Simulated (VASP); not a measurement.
A run of VASP 6.6.1 is set up as follows.

Contents of POSCAR:

```
CoO
1.0
    2.6314420519      0.0000000000      0.0000000000
    0.0000000000      2.6314420519      0.0000000000
    0.0000000000      0.0000000000      2.6314420519
Co O
1 1
Direct
    0.0000000000      0.0000000000      0.0000000000
    0.5000000000      0.5000000000      0.5000000000
```

INCAR.step1

```
SYSTEM = CoO
  ALGO = Normal
  EDIFF = 1E-4
  ENCUT = 600
  GGA = PE
  ISMEAR = 0
  LASPH = .True.
  LCHARG = .False.
  LDAU = .True.
  LDAUJ = 0 0
  LDAUL = 2 -1
  LDAUTYPE = 2
  LDAUU = 3.32 0
  LMAXMIX = 4
  LREAL = .False.
  LWAVE = .True.
  NELM = 150
  PREC = Accurate
  SIGMA = 0.02
```

Contents of INCAR.step2:

```
SYSTEM = CoO
  ALGO = Normal
  EDIFF = 1E-7
  EDIFFG = -0.01
  ENCUT = 600
  IBRION = 2
  ISIF = 3
  ISMEAR = 0
  ISTART = 1
  LASPH = .True.
  LCHARG = .False.
  LDAU = .True.
  LDAUJ = 0 0
  LDAUL = 2 -1
  LDAUPRINT = 1
  LDAUTYPE = 2
  LDAUU = 3.32 0
  LMAXMIX = 4
  LMIXTAU = .True.
  LREAL = .False.
  LWAVE = .False.
  METAGGA = R2SCAN
  NELM = 150
  NSW = 80
  PREC = Accurate
  SIGMA = 0.02
```

Contents of KPOINTS:

```
k-points
0
Gamma
  10 10 10
  0 0 0
```

Potentials or basis: VASP PAW PBE potentials, release 64 (Co, O).

The run is started by

```bash
$ cat potpaw_PBE.64/Co/POTCAR potpaw_PBE.64/O/POTCAR > POTCAR
$ cp INCAR.step1 INCAR
$ mpirun -np 1 vasp_std > vasp.out
$ cp INCAR.step2 INCAR
$ mpirun -np 1 vasp_std > vasp.out
```

Problem. Estimate the relaxed cell.

Solution. a = 2.520 Å, b = 2.520 Å, c = 2.520 Å, α = 90.00°, β = 90.00°, γ = 90.00°.

Problem. Predict the relaxed volume.

Solution. 8.00 Å³/atom.

Problem. Predict the space group after relaxing (to 0.05 Å).

Solution. Pm-3m (No. 221).

Step by step:
| step | energy change (eV) | largest force (eV/Å) | pressure (GPa) | volume (Å³) |
| --- | --- | --- | --- | --- |
| 1 | 0.0000 | 0.0000 | -24.39 | 18.22 |
| 2 | -0.1067 | 0.0000 | 23.80 | 14.80 |
| 3 | -0.1899 | 0.0000 | -0.23 | 16.02 |
| 4 | -0.1899 | 0.0000 | 0.45 | 15.98 |
| 5 | -0.1899 | 0.0000 | -0.31 | 16.03 |
| 6 | -0.1899 | 0.0000 | 0.03 | 16.01 |

Caveat: the PAW data sets were made with another functional, which shifts forces and pressure a little; an odd number of electrons without spin polarisation forces a metal; a magnetic or distorted state may lie lower; the run has no spin polarisation; U without spin polarisation on a metal has little footing. Spin polarisation is off, so any magnetic state and its effect on volume and gap are missing.

Run time: the r2SCAN+U cell relaxation behind this (2 atoms in its input) took 2.8 min of wall time on one MPI rank of AMD EPYC 9R45 (Zen 5). The host was shared, so the time is rough.
